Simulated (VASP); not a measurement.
# Mo6Se13 (a cell with a defect) in VASP: a series of runs, part 3 of 3

VASP 6.6.1. The steps go on from the part before.

**6. Single point, PBE, collinear spin (atoms taken out, then relaxed in part)**

File INCAR:

```
ALGO     = Normal         # electronic algorithm
EDIFF    = 1E-6           # SCF threshold, eV
ENCUT    = 520            # plane-wave cutoff, eV
GGA      = PE             # functional
ISIF     = 2              # what is computed and relaxed
ISMEAR   = 0              # smearing method
ISPIN    = 2              # spin polarisation
LASPH    = T              # aspherical terms in the spheres
LCHARG   = F              # write CHGCAR
LMAXMIX  = 4              # l up to which the mixer works
LORBIT   = 11             # projections on sites
LREAL    = Auto         
LUSENCCL = F            
LWAVE    = F              # write WAVECAR
MAGMOM   = 0 0 0 0 0 0 0 0 0 0 0 0 0 0 0 0 0.333 0 0.333 0.333 0 0 0 0 0 0 0 0 0 0.333 0 0.333 0.333 0 0 0 0 0 # initial moments
NBANDS   = 191            # bands
NELECT   = 326.0        
NELM     = 150            # most SCF steps
PREC     = Accurate       # precision mode
SIGMA    = 0.01           # smearing width, eV
```

File KPOINTS:

```
Automatic mesh
0
Gamma
  2 2 2
  0.5 0.5 0.5
```

File POSCAR:

```
Mo6Se13
1.0
   -4.9814417626      4.7933945709     -7.4957540085
    6.6419223501      1.9173578284     -7.4957540085
   -1.6604805875     -6.7107523993     -7.4957540085
Mo Se
12 26
Direct
    0.8719202440      0.9521269331      0.1756901501
    0.4136653947      0.5603055347      0.0257663978
    0.1765481814      0.8772317183      0.9458103522
    0.7172482714      0.4864781361      0.7960353825
    0.0218439962      0.4103817824      0.5675115485
    0.6421892287      0.2557098098      0.1018627515
    0.9480165977      0.1806507671      0.8710944252
    0.4849675207      0.7945241446      0.7200709619
    0.2560626062      0.1046863465      0.6388136746
    0.7919641984      0.7150097199      0.4926163337
    0.3387701799      0.3304257368      0.3303943353
    0.5662248080      0.0234290592      0.4099087600
    0.3617471774      0.9002087158      0.5155933312
    0.1309014014      0.2119991422      0.4358559662
    0.6735376038      0.8204713508      0.2847475552
    0.4413116241      0.1276548886      0.2068259180
    0.9789095288      0.7475364214      0.0553803144
    0.2820098124      0.6693629398      0.8273837576
    0.9015341605      0.5173710673      0.3629210368
    0.2090748829      0.4399956990      0.1327556827
    0.7463883514      0.0543701264      0.9747122413
    0.5159085879      0.3593276259      0.9002345052
    0.0529797642      0.9797731626      0.7430395040
    0.5891933502      0.5914413026      0.5951577780
    0.8208660875      0.2848498898      0.6697547418
    0.5097216388      0.0481831772      0.6635677926
    0.2781622448      0.3592079509      0.5831187871
    0.8207464125      0.9677341717      0.4320083986
    0.5905755197      0.2768955996      0.3560573250
    0.1242175420      0.8927194932      0.2005173458
    0.4292726333      0.8166237832      0.9745925663
    0.0466711919      0.6626790805      0.5081041086
    0.3542579548      0.5851327304      0.2780636959
    0.8959525644      0.2039369128      0.1242418351
    0.6654753744      0.5088572197      0.0497987182
    0.2022111712      0.1290370582      0.8922802150
    0.7384340611      0.7406727096      0.7444216736
    0.9703956812      0.4344141028      0.8193215282
```

Potentials or basis: VASP PAW PBE potentials, release 64 (Mo_sv, Se).

Command:

```
> cat potpaw_PBE.64/Mo_sv/POTCAR potpaw_PBE.64/Se/POTCAR > POTCAR
> mpirun -np 1 vasp_std > vasp.out
```

OUTCAR:

```text
EDIFF = 1E-6
   ENCUT = 520
   GGA = PE
   ISIF = 2
   ISMEAR = 0
   ISPIN = 2
   LASPH = T
   LORBIT = 11
   LREAL = Auto
   NELECT = 326.0
   NELM = 150
   PREC = Accurate

 ion  position               nearest neighbor table
   1  0.872  0.952  0.176-  30 2.53  17 2.53  21 2.53  34 2.53  28 2.55  15 2.55   6 3.28   7 3.29
                             3 3.29  12 3.32  10 3.42
   2  0.414  0.560  0.026-  33 2.53  20 2.53  22 2.53  35 2.53  31 2.55  18 2.55   4 3.28   6 3.29
                            11 3.29   8 3.32   3 3.42
   3  0.177  0.877  0.946-  30 2.53  17 2.53  23 2.53  36 2.53  18 2.54  31 2.54   7 3.28   1 3.29
                             9 3.30   8 3.31   2 3.42
   4  0.717  0.486  0.796-  25 2.54  38 2.54  22 2.54  35 2.54  37 2.54  24 2.55  10 3.28   2 3.28
                             5 3.29   6 3.31   7 3.31   8 3.33
   5  0.022  0.410  0.568-  32 2.53  19 2.53  25 2.53  38 2.53  27 2.55  14 2.55   7 3.28   4 3.29
                            10 3.29   9 3.32  11 3.42
   6  0.642  0.256  0.102-  22 2.54  35 2.54  21 2.54  34 2.54  29 2.54  16 2.55  11 3.28   1 3.28
                             2 3.29   7 3.31   4 3.31  12 3.33
   7  0.948  0.181  0.871-  21 2.54  34 2.54  25 2.54  38 2.54  36 2.54  23 2.55   3 3.28   5 3.28
                             1 3.29   6 3.31   4 3.31   9 3.33
   8  0.485  0.795  0.720-  24 2.54  26 2.54  37 2.54  18 2.54  31 2.55  13 2.55  10 3.30   3 3.31
                             2 3.32   4 3.33   9 3.34  12 3.34
   9  0.256  0.105  0.639-  23 2.54  26 2.54  36 2.54  14 2.54  27 2.55  13 2.55   3 3.30  11 3.31
[... 19 lines left out ...]
  25  0.821  0.285  0.670-   5 2.53   4 2.54   7 2.54
  26  0.510  0.048  0.664-   9 2.54  12 2.54   8 2.54
  27  0.278  0.359  0.583-  11 2.54   9 2.55   5 2.55
  28  0.821  0.968  0.432-  10 2.54  12 2.55   1 2.55
  29  0.591  0.277  0.356-  11 2.53   6 2.54  12 2.54
  30  0.124  0.893  0.201-   1 2.53   3 2.53
  31  0.429  0.817  0.975-   3 2.54   8 2.55   2 2.55
  32  0.047  0.663  0.508-   5 2.53  10 2.53
  33  0.354  0.585  0.278-   2 2.53  11 2.53
  34  0.896  0.204  0.124-   1 2.53   7 2.54   6 2.54
  35  0.665  0.509  0.050-   2 2.53   6 2.54   4 2.54
  36  0.202  0.129  0.892-   3 2.53   7 2.54   9 2.54
  37  0.738  0.741  0.744-  10 2.53   4 2.54   8 2.54
  38  0.970  0.434  0.819-   5 2.53   4 2.54   7 2.54

  LATTYP: Found a trigonal (rhomboedric) cell.
 ALAT       =    10.1969466853
 COS(alpha) =     0.3105533652

  Lattice vectors:

 A1 = (  -4.9814417626,   4.7933945709,  -7.4957540085)
 A2 = (   6.6419223501,   1.9173578284,  -7.4957540085)
 A3 = (  -1.6604805875,  -6.7107523993,  -7.4957540085)

Analysis of symmetry for initial positions (statically):
=====================================================================
 Subroutine PRICEL returns:
 Original cell was already a primitive cell.

 Routine SETGRP: Setting up the symmetry group for a
 trigonal (rhombohedral) supercell.

 Subroutine GETGRP returns: Found  3 space group operations
 (whereof  1 operations were pure point group operations)
 out of a pool of 12 trial point group operations.

The static configuration has the point symmetry C_1 .
 The point group associated with its full space group is C_3 .

Analysis of symmetry for dynamics (positions and initial velocities):
=====================================================================
 Subroutine PRICEL returns:
 Original cell was already a primitive cell.

 Routine SETGRP: Setting up the symmetry group for a
 trigonal (rhombohedral) supercell.

 Subroutine GETGRP returns: Found  3 space group operations
 (whereof  1 operations were pure point group operations)
 out of a pool of 12 trial point group operations.

The dynamic configuration has the point symmetry C_1 .
[... 183 lines left out ...]
     AMIX     =   0.40;   BMIX     =  1.00
     AMIX_MAG =   1.60;   BMIX_MAG =  1.00
  volume/ion in A,a.u.               =      24.49       165.28
  Fermi-wavevector in a.u.,A,eV,Ry     =   1.154007  2.180757 18.119312  1.331732
  Thomas-Fermi vector in A             =   2.290647
   LORBIT       =     11    0 simple, 1 ext, 2 COOP (PROOUT), +10 PAW based schemes
   GGA     = PE    functional components
   LHFCALC =     F    Hartree Fock is set to
   AEXX    =    0.0000 exact exchange contribution
   IVDW    =     0    specifies the selected vdW correction
   LEPSILON=     F    determine dielectric tensor
   LRPA    =     F    only Hartree local field effects (RPA)
 spin polarized calculation
 Gauss-broadening in eV      SIGMA  =   0.01
  energy-cutoff  :      520.00
  volume of cell :      930.72
 maximum number of plane-waves:     25057
 NGX is ok and might be reduce to    80
   NGX = 37   NGY = 37   NGZ = 37

 number of electron     326.0000002 magnetization       3.9990989

 Free energy of the ion-electron system (eV)
  ---------------------------------------------------
  ext. energy  EPLUGINS =         0.00000000
  ---------------------------------------------------
  free energy    TOTEN  =      -234.13801869 eV

  energy without entropy =     -234.13789490  energy(sigma->0) =     -234.13795679

 E-fermi :   4.6261     XC(G=0):  -9.4678

 val. band max:        4.6102444957   @ k =   0.2500   0.2500   0.2500
 cond. band min:       4.6446813082   @ k =  -0.2500   0.2500   0.2500
 fundamental gap:      0.0344368125
 Fermi energy:         4.6260576064

 spin component 1

 k-point     1 :       0.2500    0.2500    0.2500
  band No.  band energies     occupation
      1     -56.8827      1.00000
      2     -56.8794      1.00000
      3     -56.8794      1.00000
      4     -56.8726      1.00000
      5     -56.8726      1.00000
      6     -56.8705      1.00000
[... 345 lines left out ...]
    174       5.9284      0.00000
    175       5.9673      0.00000
 Fermi energy:         4.6260576064

 spin component 2

 k-point     1 :       0.2500    0.2500    0.2500
  band No.  band energies     occupation
      1     -56.8324      1.00000
      2     -56.8237      1.00000
      3     -56.8237      1.00000
      4     -56.8158      1.00000
      5     -56.8081      1.00000
      6     -56.8081      1.00000
[... 345 lines left out ...]
    174       6.0003      0.00000
    175       6.0521      0.00000
 [bands above 175 left out]

------------------------ aborting loop because EDIFF is reached ----------------------------------------

  FORCE on cell =-STRESS in cart. coord.  units (eV):
  Direction    XX          YY          ZZ          XY          YZ          ZX
  --------------------------------------------------------------------------------------
  -------------------------------------------------------------------------------------
  Total       23.4020496     23.4020496     19.3905702      0.0000001     -0.0000000      0.0000000
  in kB       40.2853899     40.2853899     33.3798404      0.0000002     -0.0000000      0.0000000
  external PRESSURE =      37.9835401 kB  Pullay stress =       0.0000000 kB

 VOLUME and BASIS-vectors are now :
 -----------------------------------------------------------------------------
  energy-cutoff  :      520.00
  volume of cell :      930.72
      direct lattice vectors                 reciprocal lattice vectors
    -4.981441763  4.793394571 -7.495754008    -0.069488687  0.066865520 -0.044469620
     6.641922350  1.917357828 -7.495754008     0.092651582  0.026746208 -0.044469620
    -1.660480587 -6.710752399 -7.495754008    -0.023162896 -0.093611728 -0.044469620

 POSITION                                       TOTAL-FORCE (eV/Angst)
 -----------------------------------------------------------------------------------
      1.68880      4.82601    -14.98954         0.017422     -0.010760      0.002366
      1.61807      2.88426     -7.49379         0.000608      0.020467      0.002366
      3.37654     -3.81887    -14.98844         0.001685      0.019951     -0.002142
     -1.66358     -0.97119    -14.98972         0.001214      0.006318      0.000203
      1.67457     -2.91687     -7.49379        -0.018029     -0.009708      0.002366
     -1.66976      2.88498     -7.49397         0.004865     -0.004210      0.000203
[... 30 lines left out ...]
      0.00493     -0.03589    -16.66702        -0.004749      0.002977     -0.037739
     -3.30909     -0.01385    -16.67154         0.003756      0.005050     -0.032596
 -----------------------------------------------------------------------------------
    total drift:                                0.000039      0.000070     -0.011632

  FREE ENERGIE OF THE ION-ELECTRON SYSTEM (eV)
  ---------------------------------------------------
  free  energy   TOTEN  =      -234.1380186916 eV

  energy  without entropy=     -234.1378948952  energy(sigma->0) =     -234.13795679

 total charge

# of ion       s       p       d       tot
------------------------------------------
    1        2.276   6.182   3.933  12.391
    2        2.276   6.182   3.933  12.391
    3        2.276   6.181   3.933  12.390
    4        2.269   6.181   3.954  12.403
    5        2.276   6.182   3.933  12.391
    6        2.269   6.181   3.954  12.403
[... 30 lines left out ...]
   37        1.479   2.339   0.061   3.879
   38        1.479   2.338   0.062   3.879
--------------------------------------------------
tot         65.723 134.768  48.795 249.286

 magnetization (x)

# of ion       s       p       d       tot
------------------------------------------
    1        0.004   0.005   0.310   0.319
    2        0.004   0.005   0.310   0.319
    3        0.004   0.005   0.306   0.315
    4        0.002   0.002   0.010   0.014
    5        0.004   0.005   0.310   0.319
    6        0.002   0.002   0.010   0.014
[... 30 lines left out ...]
   37        0.000   0.005   0.001   0.006
   38        0.000   0.004   0.001   0.005
--------------------------------------------------
tot          0.071   0.976   1.959   3.006
```

Run time: 5.1 min. Hardware: 1 × NVIDIA H100 80GB with 1 thread of AMD EPYC 7R13 (Zen 3), shared host; peak memory 2.1 GiB.

What came out:

```yaml
Free_energy: -234.1380 eV
Largest_force: 0.041 eV/Å
Net_moment: 4.00 μB per cell
Site_moments: Mo +0.32, +0.01, +0.02 (each value once); Se +0.01, +0.00, +0.15 (each value once) μB
Valence_electrons_inside_the_program's_atomic_spheres: Mo 12.39, 12.40 (each value once); Se 3.88, 3.83 (each value once)
```

Forces on the atoms (eV/Å):
```
Mo   0.017 -0.011  0.002
Mo   0.001  0.020  0.002
Mo   0.002  0.020 -0.002
Mo   0.001  0.006  0.000
Mo  -0.018 -0.010  0.002
Mo   0.005 -0.004  0.000
Mo  -0.006 -0.002  0.000
Mo   0.002  0.005  0.000
Mo  -0.005 -0.001  0.000
Mo   0.016 -0.011 -0.002
Mo  -0.018 -0.009 -0.002
Mo   0.004 -0.004  0.000
Se   0.000  0.000  0.041
Se   0.008  0.003  0.031
Se  -0.007  0.006  0.031
Se   0.007  0.001  0.034
Se  -0.015 -0.011  0.029
Se  -0.001 -0.009  0.031
Se  -0.002  0.019  0.029
Se   0.017 -0.008  0.029
Se  -0.005  0.001  0.033
Se   0.002 -0.005  0.033
Se  -0.002 -0.007  0.034
Se  -0.005  0.005  0.034
Se   0.004  0.004  0.033
Se   0.000  0.000 -0.036
Se   0.004  0.002 -0.031
Se  -0.004  0.002 -0.031
Se   0.005  0.003 -0.038
Se  -0.018 -0.008 -0.028
Se   0.000 -0.004 -0.031
Se   0.002  0.020 -0.028
Se   0.016 -0.011 -0.028
Se  -0.006  0.001 -0.033
Se   0.002 -0.006 -0.033
Se   0.000 -0.006 -0.038
Se  -0.005  0.003 -0.038
Se   0.004  0.005 -0.033
```

Levels at points of the mesh, in eV from the Fermi level:
Spin up:
```tsv
k point	band 162	band 163	band 164	band 165	band 166	band 167	band 168	band 169
(0.25, 0.25, 0.25)	-0.28	-0.22	-0.20	-0.15	0.85	0.94	0.95	1.04
```
Spin down:
```
           k point  band 158  band 159  band 160  band 161  band 162  band 163  band 164  band 165
(0.25, 0.25, 0.25)     -0.81     -0.80     -0.77     -0.02      0.05      0.16      0.17      0.29
```

Caveat: the cell carries a net charge on a neutralising background, which shifts energy and pressure; the cell differs from its parent crystal (atoms taken out, then relaxed in part); the cell is charged against a uniform background, so pressure and absolute levels hang on convention.

**7. Single point, PBE+D3(BJ), collinear spin**

File INCAR:

```
SYSTEM = Mo6Se13
PREC = Accurate ; ENCUT = 520
EDIFF = 1E-6 ; ISMEAR = 0
SIGMA = 0.01 ; LREAL = Auto
LASPH = .TRUE. ; NELM = 150
ALGO = Normal ; ISIF = 2
LWAVE = .FALSE. ; LCHARG = .TRUE.
ISPIN = 2 ; MAGMOM = 0 0 0 0 0 0 0 0 0 0 0 0 0 0 0 0 0.333 0 0.333 0.333 0 0 0 0 0 0 0 0 0 0.333 0 0.333 0.333 0 0 0 0 0
LORBIT = 11 ; LMAXMIX = 4
GGA = PE ; IVDW = 12
LELF = .TRUE. ; LVHAR = .TRUE.
NELECT = 326.0 ; NBANDS = 191
LUSENCCL = .FALSE.
```

KPOINTS is that of step 6.

POSCAR is that of step 6.

Command:

```
> cat potpaw_PBE.64/Mo_sv/POTCAR potpaw_PBE.64/Se/POTCAR > POTCAR
> mpirun -np 1 vasp_std > vasp.out
```

Wall time 5.7 min (1 × NVIDIA H100 80GB with 1 thread of AMD EPYC 7R13 (Zen 3), shared host); peak memory 2.1 GiB.

Results (log left out):

| Quantity | Value |
| --- | --- |
| Free energy | -248.8928 eV |
| Largest force | 0.025 eV/Å |
| Net moment | 4.00 μB per cell |
| Site moments | Mo +0.32, +0.01, +0.02 (each value once); Se +0.01, +0.00, +0.15 (each value once) μB |
| Valence electrons inside the program's atomic spheres | Mo 12.39, 12.40 (each value once); Se 3.88, 3.83 (each value once) |
| Dispersion energy per atom | -0.388 eV |

Forces in eV/Å, atoms in the order of the input:
```
Mo   0.023 -0.010  0.003
Mo  -0.003  0.024  0.003
Mo   0.005  0.024 -0.002
Mo  -0.001  0.001  0.001
Mo  -0.020 -0.015  0.003
Mo   0.002  0.000  0.001
Mo  -0.001 -0.001  0.001
Mo   0.002  0.009 -0.001
Mo  -0.009 -0.003 -0.001
Mo   0.018 -0.016 -0.002
Mo  -0.023 -0.008 -0.002
Mo   0.007 -0.006 -0.001
Se   0.000  0.000  0.000
Se  -0.002 -0.003 -0.001
Se   0.004  0.000 -0.001
Se   0.002  0.004 -0.001
Se  -0.014 -0.011 -0.007
Se  -0.002  0.003 -0.001
Se  -0.002  0.018 -0.007
Se   0.016 -0.007 -0.007
Se   0.002  0.003 -0.001
Se  -0.003  0.001 -0.001
Se   0.003 -0.004 -0.001
Se  -0.005  0.000 -0.001
Se   0.001 -0.003 -0.001
Se   0.000  0.000 -0.002
Se  -0.008 -0.004  0.000
Se   0.008 -0.004  0.000
Se  -0.001  0.003 -0.004
Se  -0.017 -0.008  0.009
Se   0.000  0.009  0.000
Se   0.002  0.019  0.009
Se   0.016 -0.011  0.009
Se   0.000  0.002  0.005
Se  -0.001 -0.001  0.005
Se   0.003 -0.001 -0.004
Se  -0.002 -0.002 -0.004
Se   0.001 -0.001  0.005
```

Levels at points of the mesh, in eV from the Fermi level:
Spin up:
| k point | band 163 | band 164 | band 165 | band 166 | band 167 | band 168 |
| --- | --- | --- | --- | --- | --- | --- |
| (0.25, 0.25, 0.25) | -0.22 | -0.20 | -0.15 | 0.85 | 0.94 | 0.95 |
Spin down:
```tsv
k point	band 159	band 160	band 161	band 162	band 163	band 164
(0.25, 0.25, 0.25)	-0.80	-0.77	-0.02	0.05	0.16	0.17
```

Caveat: the cell carries a net charge on a neutralising background, which shifts energy and pressure; the cell is charged against a uniform background, so pressure and absolute levels hang on convention; three body term missing.
